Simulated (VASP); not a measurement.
# AlRu (Cm) in VASP: single point with PBEsol

Aim: the single point of AlRu with PBEsol.

Everything below comes from runs of VASP 6.6.1. Logs are shortened: lines on timing, memory, paths and dates and some standing lists are left out, and cuts for length are marked.

### 1 The cell of the first run

The structure is monoclinic, space group Cm (No. 8). The conventional cell has a = 4.231 Å, b = 4.231 Å, c = 2.992 Å, α = 90.00°, β = 90.00°, γ = 90.00°. Within 2.8 Å of Al (site symmetry m) lie 5 Ru at 2.02 to 2.77 Å. Ru (site symmetry m) has 5 Al at 2.02 to 2.77 Å within 2.8 Å.

### 2 Single point, PBEsol (atom 1 (Al) moved by (-0.300, -0.600) A along [1 1 0] and z)

INCAR reads:

```
  PREC = Accurate
  ENCUT = 520
  EDIFF = 1E-7
  ISMEAR = 0
  SIGMA = 0.15
  LREAL = F
  LASPH = T
  NELM = 100
  ALGO = Fast
  ISIF = 2
  LWAVE = F
  LCHARG = F
  GGA = PS
  NBANDS = 16
```

KPOINTS reads:

```
Automatic mesh
0
Gamma
  16 16 16
```

POSCAR reads:

```
AlRu
1.0
    2.9916000000      0.0000000000      0.0000000000
    0.0000000000      2.9916000000      0.0000000000
    0.0000000000      0.0000000000      2.9916000000
Al Ru
1 1
Direct
   -0.0709092239     -0.0709092239     -0.2005615724
    0.5000000000      0.5000000000      0.5000000000
```

Potentials or basis: VASP PAW PBE potentials, release 64 (Al, Ru_pv).

Started as:

```sh
$ cat potpaw_PBE.64/Al/POTCAR potpaw_PBE.64/Ru_pv/POTCAR > POTCAR
$ mpirun -np 1 vasp_std > vasp.out
```

OUTCAR:

```text
PREC = Accurate
   ENCUT = 520
   EDIFF = 1E-7
   ISMEAR = 0
   LREAL = F
   LASPH = T
   NELM = 100
   ISIF = 2
   GGA = PS

 ion  position               nearest neighbor table
   1  0.929  0.929  0.799-   2 2.02   2 2.32   2 2.32   2 2.58   2 2.77   2 2.99   2 2.99   2 3.20

   2  0.500  0.500  0.500-   1 2.02   1 2.32   1 2.32   1 2.58   1 2.77   1 2.99   1 2.99   1 3.20

  LATTYP: Found a simple cubic cell.
 ALAT       =     2.9916000000

  Lattice vectors:

 A1 = (   2.9916000000,   0.0000000000,   0.0000000000)
 A2 = (   0.0000000000,   2.9916000000,   0.0000000000)
 A3 = (   0.0000000000,   0.0000000000,   2.9916000000)

Analysis of symmetry for initial positions (statically):
=====================================================================
 Subroutine PRICEL returns:
 Original cell was already a primitive cell.

 Routine SETGRP: Setting up the symmetry group for a
 simple cubic supercell.

 Subroutine GETGRP returns: Found  2 space group operations
 (whereof  2 operations were pure point group operations)
 out of a pool of 48 trial point group operations.

The static configuration has the point symmetry C_1h.

Analysis of symmetry for dynamics (positions and initial velocities):
=====================================================================
 Subroutine PRICEL returns:
 Original cell was already a primitive cell.

 Routine SETGRP: Setting up the symmetry group for a
 simple cubic supercell.

 Subroutine GETGRP returns: Found  2 space group operations
 (whereof  2 operations were pure point group operations)
 out of a pool of 48 trial point group operations.

The dynamic configuration has the point symmetry C_1h.

 Subroutine INISYM returns: Found  2 space group operations
 (whereof  2 operations are pure point group operations),
 and found     1 'primitive' translations

----------------------------------------------------------------------------------------

                                     Primitive cell

  volume of cell :      26.7738

  direct lattice vectors                    reciprocal lattice vectors
     2.991600000  0.000000000  0.000000000     0.334269287  0.000000000  0.000000000
     0.000000000  2.991600000  0.000000000     0.000000000  0.334269287  0.000000000
     0.000000000  0.000000000  2.991600000     0.000000000  0.000000000  0.334269287

  length of vectors
     2.991600000  2.991600000  2.991600000     0.334269287  0.334269287  0.334269287

  position of ions in fractional coordinates (direct lattice)
     0.929090776  0.929090776  0.799438428
     0.500000000  0.500000000  0.500000000

  ion indices of the primitive-cell ions
   primitive index   ion index
                 1           1
                 2           2

----------------------------------------------------------------------------------------

 KPOINTS: Automatic mesh

Automatic generation of k-mesh.
 Grid dimensions read from file:
 generate k-points for:   16   16   16

 Generating k-lattice:

  Cartesian coordinates                     Fractional coordinates (reciprocal lattice)
     0.020891830  0.000000000  0.000000000     0.062500000  0.000000000  0.000000000
     0.000000000  0.020891830  0.000000000     0.000000000  0.062500000  0.000000000
     0.000000000  0.000000000  0.020891830     0.000000000  0.000000000  0.062500000

  Length of vectors
     0.020891830  0.020891830  0.020891830

  Shift w.r.t. Gamma in fractional coordinates (k-lattice)
     0.000000000  0.000000000  0.000000000

 Subroutine IBZKPT returns following result:
 ===========================================

 Found   1098 irreducible k-points:

 Following reciprocal coordinates:
            Coordinates               Weight
  0.000000  0.000000  0.000000      1.000000
  0.062500  0.000000  0.000000      4.000000
  0.000000  0.000000  0.062500      2.000000
  0.125000  0.000000  0.000000      4.000000
  0.000000  0.000000  0.125000      2.000000
  0.187500  0.000000  0.000000      4.000000
[... 16 lines left out ...]
  0.000000  0.125000  0.062500      4.000000
  0.062500  0.000000  0.125000      4.000000
 [... further k-points ...]
   k-points           NKPTS =   1098   k-points in BZ     NKDIM =   1098   number of bands    NBANDS=     16
   number of dos      NEDOS =    301   number of ions     NIONS =      2
   total plane-waves  NPLWV =  13824
   dimension x,y,z NGX =    24 NGY =   24 NGZ =   24
   dimension x,y,z NGXF=    48 NGYF=   48 NGZF=   48
   ions per type =               1   1
   NGX,Y,Z   is equivalent  to a cutoff of  13.34, 13.34, 13.34 a.u.
   NGXF,Y,Z  is equivalent  to a cutoff of  26.67, 26.67, 26.67 a.u.
 SYSTEM =  unknown system
   PREC   = accura    normal or accurate (medium, high low for compatibility)
   ISTART =      0    job   : 0-new  1-cont  2-samecut
   ICHARG =      2    charge: 1-file 2-atom 10-const
   ISPIN  =      1    spin polarized calculation?
   LNONCOLLINEAR =      F non collinear calculations
   LSORBIT =      F    spin-orbit coupling
   LASPH  =      T    aspherical Exc in radial PAW
   ENCUT  =  520.0 eV  38.22 Ry    6.18 a.u.   5.56  5.56  5.56*2*pi/ulx,y,z
   NELM   =    100;   NELMIN=  2; NELMDL= -5     # of ELM steps
   EDIFF  = 0.1E-06   stopping-criterion for ELM
   LREAL  =      F    real-space projection
   EDIFFG = 0.1E-05   stopping-criterion for IOM
   NSW    =      0    number of steps for IOM
   IBRION =     -1    ionic relax: 0-MD 1-quasi-New 2-CG
   NFREE  =      0    steps in history (QN), initial steepest desc. (CG)
   ISIF   =      2    stress and relaxation
   ISYM   =      2    0-nonsym 1-usesym 2-fastsym
   POTIM  = 0.5000    time-step for ionic-motion
   TEBEG  =    0.0;   TEEND  =   0.0 temperature during run
   PSTRESS=    0.0 pullay stress
   NELECT =      17.0000    total number of electrons
   NUPDOWN=      -1.0000    fix difference up-down
   EMIN   =  10.00;   EMAX   =-10.00  energy-range for DOS
   EFERMI =   0.00;   METHOD = LEGACY
   ISMEAR =     0;   SIGMA  =   0.15  broadening in eV -4-tet -1-fermi 0-gaus
   EFERMI_NEDOS =   21; number of points for ismear=-14 and -15
   IALGO  =     68    algorithm
   IMIX   =      4    mixing-type and parameters
     AMIX     =   0.40;   BMIX     =  1.00
     AMIX_MAG =   1.60;   BMIX_MAG =  1.00
  volume/ion in A,a.u.               =      13.39        90.34
  Fermi-wavevector in a.u.,A,eV,Ry     =   1.407087  2.659009 26.938090  1.979894
  Thomas-Fermi vector in A             =   2.529382
   LORBIT       =      0    0 simple, 1 ext, 2 COOP (PROOUT), +10 PAW based schemes
   GGA     = PS    functional components
   LHFCALC =     F    Hartree Fock is set to
   AEXX    =    0.0000 exact exchange contribution
   IVDW    =     0    specifies the selected vdW correction
   LEPSILON=     F    determine dielectric tensor
   LRPA    =     F    only Hartree local field effects (RPA)
 non-spin polarized calculation
 RMM-DIIS sequential band-by-band and
 Gauss-broadening in eV      SIGMA  =   0.15
  energy-cutoff  :      520.00
  volume of cell :       26.77
 maximum number of plane-waves:       739
 NGX is ok and might be reduce to    24

 number of electron      16.9999995 magnetization

 Free energy of the ion-electron system (eV)
  ---------------------------------------------------
  ext. energy  EPLUGINS =         0.00000000
  ---------------------------------------------------
  free energy    TOTEN  =       -13.42204026 eV

  energy without entropy =      -13.40312526  energy(sigma->0) =      -13.41258276

 E-fermi :  10.3828     XC(G=0): -12.5627

 val. band max:       10.3825087632   @ k =  -0.2500   0.0000   0.1250
 cond. band min:      10.3842818912   @ k =  -0.3125  -0.1250   0.0625
 fundamental gap:      0.0017731280
 Fermi energy:        10.3828122678

 k-point     1 :       0.0000    0.0000    0.0000
  band No.  band energies     occupation
      1     -31.3069      2.00000
      2     -31.1957      2.00000
      3     -31.0945      2.00000
      4       1.0377      2.00000
      5       6.3303      2.00000
      6       6.7084      2.00000
[... 8 lines left out ...]
     15      22.8696      0.00000
     16      24.2622      0.00000

 k-point     2 :       0.0625    0.0000    0.0000
  band No.  band energies     occupation
      1     -31.3103      2.00000
      2     -31.1996      2.00000
      3     -31.0944      2.00000
      4       1.1152      2.00000
      5       6.3632      2.00000
      6       6.7366      2.00000
[... 8 lines left out ...]
     15      22.8714      0.00000
     16      24.5066      0.00000

 k-point     3 :       0.0000    0.0000    0.0625
  band No.  band energies     occupation
      1     -31.3076      2.00000
      2     -31.1950      2.00000
      3     -31.1011      2.00000
      4       1.1087      2.00000
      5       6.3516      2.00000
      6       6.7389      2.00000
[... 8 lines left out ...]
     15      22.8709      0.00000
     16      24.3895      0.00000

 k-point     4 :       0.1250    0.0000    0.0000
  band No.  band energies     occupation
      1     -31.3221      2.00000
      2     -31.2090      2.00000
      3     -31.0938      2.00000
      4       1.3445      2.00000
      5       6.4493      2.00000
      6       6.8179      2.00000
[... 8 lines left out ...]
     15      22.8764      0.00000
     16      25.3593      0.00000
[... 324 lines left out ...]
 k-point    22 :       0.1250    0.0625    0.0000
  band No.  band energies     occupation
      1     -31.3250      2.00000
      2     -31.2131      2.00000
      3     -31.0940      2.00000
      4       1.4203      2.00000
      5       6.4886      2.00000
      6       6.8442      2.00000
[... 8 lines left out ...]
     15      22.9081      0.00000
     16      25.2682      0.00000

 k-point    23 :       0.0000    0.1250    0.0625
  band No.  band energies     occupation
      1     -31.3229      2.00000
      2     -31.2083      2.00000
      3     -31.1003      2.00000
      4       1.4147      2.00000
      5       6.4740      2.00000
      6       6.8522      2.00000
[... 8 lines left out ...]
     15      22.8768      0.00000
     16      25.3096      0.00000

 k-point    24 :       0.0625    0.0000    0.1250
  band No.  band energies     occupation
      1     -31.3139      2.00000
      2     -31.1969      2.00000
      3     -31.1191      2.00000
      4       1.3954      2.00000
      5       6.4493      2.00000
      6       6.8480      2.00000
[... 8 lines left out ...]
     15      22.9097      0.00000
     16      24.9428      0.00000

 [... further k-points ...]

------------------------ aborting loop because EDIFF is reached ----------------------------------------

  FORCE on cell =-STRESS in cart. coord.  units (eV):
  Direction    XX          YY          ZZ          XY          YZ          ZX
  --------------------------------------------------------------------------------------
  -------------------------------------------------------------------------------------
  Total        7.1109721      7.1109721      1.8188379      2.7023662      3.4661564      3.4661565
  in kB      425.5288234    425.5288234    108.8413713    161.7127292    207.4188203    207.4188308
  external PRESSURE =     319.9663394 kB  Pullay stress =       0.0000000 kB

 VOLUME and BASIS-vectors are now :
 -----------------------------------------------------------------------------
  energy-cutoff  :      520.00
  volume of cell :       26.77
      direct lattice vectors                 reciprocal lattice vectors
     2.991600000  0.000000000  0.000000000     0.334269287  0.000000000  0.000000000
     0.000000000  2.991600000  0.000000000     0.000000000  0.334269287  0.000000000
     0.000000000  0.000000000  2.991600000     0.000000000  0.000000000  0.334269287

 POSITION                                       TOTAL-FORCE (eV/Angst)
 -----------------------------------------------------------------------------------
      2.77947      2.77947      2.39160         4.053454      4.053454      5.454774
      1.49580      1.49580      1.49580        -4.053454     -4.053454     -5.454774
 -----------------------------------------------------------------------------------
    total drift:                                0.000082      0.000082      0.000163

  FREE ENERGIE OF THE ION-ELECTRON SYSTEM (eV)
  ---------------------------------------------------
  free  energy   TOTEN  =       -13.4220402603 eV

  energy  without entropy=      -13.4031252637  energy(sigma->0) =      -13.41258276
```

Run time: 2.6 min. Hardware: 1 thread of Intel Xeon 6975P-C (Granite Rapids), shared host; peak memory 0.52 GiB.

Results:

```
Free energy            : -13.4220 eV
Pressure               : 32.0 GPa
Largest force          : 7.913 eV/Å
Band gap on the k mesh : zero (an odd number of electrons rules out a gap without spin polarisation)
```

Forces in eV/Å, atoms in the order of the input:
```
Al   4.053  4.053  5.455
Ru  -4.053 -4.053 -5.455
```

Levels at points of the mesh, in eV from the Fermi level:
```
           k point  band 6  band 7  band 8  band 9  band 10  band 11  band 12  band 13
(0.00, 0.00, 0.00)   -3.67   -0.48    0.25    0.30     6.43     6.62     7.51    11.07
(0.50, 0.00, 0.00)   -3.06   -2.04   -1.43    0.35     2.16     7.97    10.45    12.08
(0.00, 0.00, 0.50)   -3.43   -1.52   -1.39   -0.04     2.63     8.64    10.60    10.83
(0.50, 0.50, 0.00)   -1.85   -1.65   -0.07    0.03     1.41     5.01     5.54    12.52
(0.00, 0.50, 0.50)   -1.80   -1.32   -0.83   -0.13     1.44     5.31     6.00    11.82
(0.50, 0.50, 0.50)   -4.25    1.49    1.56    2.19     3.68     4.12     4.91     9.11
```

Caveat: the cell differs from its parent crystal (atom 1 (Al) moved by (-0.300, -0.600) A along [1 1 0] and z); the stress differs along the axes, from 11 to 43 GPa; the PAW data sets were made with another functional, which shifts forces and pressure a little.
